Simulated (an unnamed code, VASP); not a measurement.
**GeSe5 in VASP and in the unnamed code**

INCAR

```
  PREC = Accurate
  ENCUT = 600
  EDIFF = 1E-6
  ISMEAR = 0
  SIGMA = 0.1
  LREAL = False
  LASPH = True
  NELM = 100
  ALGO = Normal
  ISIF = 3
  LWAVE = False
  LCHARG = False
  GGA = PE
  IBRION = 2
  NSW = 100
  EDIFFG = -0.01
```

The input KPOINTS:

```
Automatic mesh
0
Gamma
  12 12 4
```

The input POSCAR:

```
GeSe5
1.0
    3.6858358058      0.0000000000      0.0000000000
   -1.8429179029      3.1920274420      0.0000000000
    0.0000000000      0.0000000000     13.3270657862
Ge Se
1 5
Direct
    0.0000000000      0.0000000000      0.0000000000
    0.6666666667      0.3333333333      0.8873458421
    0.3333333333      0.6666666667      0.1126541579
    0.3333333333      0.6666666667      0.6197807781
    0.0000000000      0.0000000000      0.5000000000
    0.6666666667      0.3333333333      0.3802192219
```

Input for the unnamed code:

```yaml
crystal:
  lattice:
    - [3.6858358058, 0.0, 0.0]
    - [-1.8429179029, 3.192027442, 0.0]
    - [0.0, 0.0, 13.3270657862]
  atoms:
    - { symbol: Ge, position: [0.0, 0.0, 0.0] }
    - { symbol: Se, position: [0.6666666667, 0.3333333333, 0.8873458421] }
    - { symbol: Se, position: [0.3333333333, 0.6666666667, 0.1126541579] }
    - { symbol: Se, position: [0.3333333333, 0.6666666667, 0.6197807781] }
    - { symbol: Se, position: [0.0, 0.0, 0.5] }
    - { symbol: Se, position: [0.6666666667, 0.3333333333, 0.3802192219] }
basis:
  ecutwfc: 420
kpoints:
  mp_grid: { grid: [12, 12, 4] }
hamiltonian:
  xc: pbe
scf:
  occupations: { method: gaussian, width: 0.1 }
output:
  forces: true
  stress: true
  eigenvalues: true
  write_density: true
  write_potential: true
  elf: true
  volumetric_format: npy
relax:
  adjacent_minimum: "off"
  f_tol: 0.01
  max_steps: 80
  cell: { stress_tol: 0.05 }
```

Alike in both runs: task relaxation of cell and atoms; functional PBE; k mesh 12 × 12 × 4; occupations gaussian, width 0.1 eV; no spin polarisation.

|  | VASP | unnamed code |
| --- | --- | --- |
| version | VASP 6.6.1 | unnamed code |
| potentials or method | VASP PAW PBE potentials, release 64 (Ge_d, Se) | scalar-relativistic, plane waves, PAW |
| plane-wave cutoff (eV) | 600 | 420 |
| valence electrons in the cell | 44 | 94 |

The unnamed code gave:

| Quantity | Value |
| --- | --- |
| gap on the k mesh at the Fermi level, each at its own relaxed structure (eV) | none |
| relaxed volume (Å³/atom) | 26.13 |
| relaxed length of the cell vector where the two differ most in proportion (Å) | 13.327 |

Q: Estimate VASP's values.

A: gap on the k mesh at the Fermi level, each at its own relaxed structure (eV): none; relaxed volume (Å³/atom): 26.18; relaxed length of the cell vector where the two differ most in proportion (Å): 13.336.

A gap of «none» marks a metal or a gap that the smearing closes. VASP's potentials hold 44 valence electrons a cell and the unnamed code's 94, so a difference there can come from the potentials and not from the codes.

Time and hardware:

|  | VASP | unnamed code |
| --- | --- | --- |
| wall time | not given | 90 s |
| run on | 1 core | 1 thread |
| processor | Intel Xeon Platinum 8488C (Sapphire Rapids) | Intel Xeon Platinum 8259CL (Skylake/Cascade Lake) |
| launch command | `mpirun -np 1 vasp_std > vasp.out` | `dft run input.yaml --threads 1 --pin off --max-ram 2560MiB --backend cpu --events-out ev --progress --plain --runs-dir out` |

Each run was timed once on a host shared with other jobs, which can slow it. The unnamed code's time covers its whole relaxation, of 2 steps. The unnamed code was a development build.
